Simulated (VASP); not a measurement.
A run of VASP 6.6.1:

File POSCAR:

```
TiSi10N16
1.0
    7.6633883300      0.0000000000      0.0000000000
   -3.8316941700      6.6366889800      0.0000000000
    0.0000000000      0.0000000000      5.8522780000
Si Ti N
10 1 16
Direct
    0.2289782700      0.8189984400      0.3831313000
    0.8287606000      0.5997215600      0.1253172300
    0.1769956200      0.3993342900      0.3778817100
    0.5926010000      0.7733942300      0.3758533200
    0.7755227700      0.1848797100      0.1253406200
    0.2290167800      0.8189565000      0.8675408700
    0.8187471900      0.5903115100      0.6253488900
    0.1770325300      0.3993039400      0.8729499600
    0.5925868100      0.7733740200      0.8748338900
    0.7650429900      0.1889421100      0.6253651400
    0.3946196000      0.2256648200      0.1254388200
    0.3342048300      0.6597187600      0.3706327300
    0.6887681100      0.3466924500      0.1251071700
    0.9636084300      0.6819716900      0.3755060100
    0.2927929200      0.9359663400      0.1253208800
    0.6743875400      0.7119555400      0.1253362700
    0.3136760200      0.2882876600      0.3782593500
    0.0325146200      0.3406359900      0.1253949100
    0.7084482900      0.0374295900      0.3737140100
    0.3342101400      0.6596848400      0.8800475100
    0.6806393900      0.3458033900      0.6251439700
    0.9636610500      0.6819610600      0.8751733100
    0.3002476100      0.9357491000      0.6253450300
    0.6766367800      0.7180665700      0.6253572700
    0.3137335300      0.2882764200      0.8725800700
    0.0302310000      0.3350662100      0.6254462300
    0.7085138000      0.0374124900      0.8770012200
```

File INCAR.step1:

```
SYSTEM = TiSi10N16
PREC     = Accurate       ! precision mode
ENCUT    = 520            ! plane-wave cutoff, eV
EDIFF    = 1E-5           ! SCF threshold, eV
ISMEAR   = -1             ! smearing method
SIGMA    = 0.01           ! smearing width, eV
LREAL    = .FALSE.        ! projectors in reciprocal space
LASPH    = .TRUE.         ! aspherical terms in the spheres
NELM     = 120            ! most SCF steps
ALGO     = Normal         ! electronic algorithm
ISIF     = 2              ! what is computed and relaxed
LWAVE    = .TRUE.         ! write WAVECAR
LCHARG   = .FALSE.        ! write CHGCAR
GGA      = PE             ! functional
NELECT   = 136.0        
NBANDS   = 85             ! bands
GGA_COMPAT= .FALSE.
```

INCAR.step2

```
SYSTEM = TiSi10N16
PREC     = Accurate       ! precision mode
ENCUT    = 520            ! plane-wave cutoff, eV
EDIFF    = 1E-6           ! SCF threshold, eV
ISMEAR   = -1             ! smearing method
SIGMA    = 0.01           ! smearing width, eV
LREAL    = .FALSE.        ! projectors in reciprocal space
LASPH    = .TRUE.         ! aspherical terms in the spheres
NELM     = 120            ! most SCF steps
ALGO     = Normal         ! electronic algorithm
ISIF     = 2              ! what is computed and relaxed
LWAVE    = .FALSE.        ! write WAVECAR
LCHARG   = .FALSE.        ! write CHGCAR
GGA      = PE             ! functional
LHFCALC  = .TRUE.         ! exact exchange
AEXX     = 0.25           ! exact-exchange fraction
PRECFOCK = Fast         
ISTART   = 1            
NELECT   = 136.0        
NBANDS   = 85             ! bands
GGA_COMPAT= .FALSE.
```

KPOINTS

```
regular mesh
0
G
  1 1 1
  0 0 0
```

Potentials or basis: VASP PAW PBE potentials, release 64 (Si, Ti_sv, N).

Run with:

```bash
$ cat potpaw_PBE.64/Si/POTCAR potpaw_PBE.64/Ti_sv/POTCAR potpaw_PBE.64/N/POTCAR > POTCAR
$ cp INCAR.step1 INCAR
$ mpirun -np 1 vasp_gam > vasp.out
$ cp INCAR.step2 INCAR
$ mpirun -np 1 vasp_gam > vasp.out
```

Hardware: 1 thread of Intel(R) Xeon(R) Processor (Emerald Rapids), with other jobs on the host.

Problem. How long does it take, and how much memory?

Solution. Run time: 5.2 min on 1 thread of Intel(R) Xeon(R) Processor (Emerald Rapids), with other jobs on the host, peak memory 0.48 GiB. Counts: k points 1.
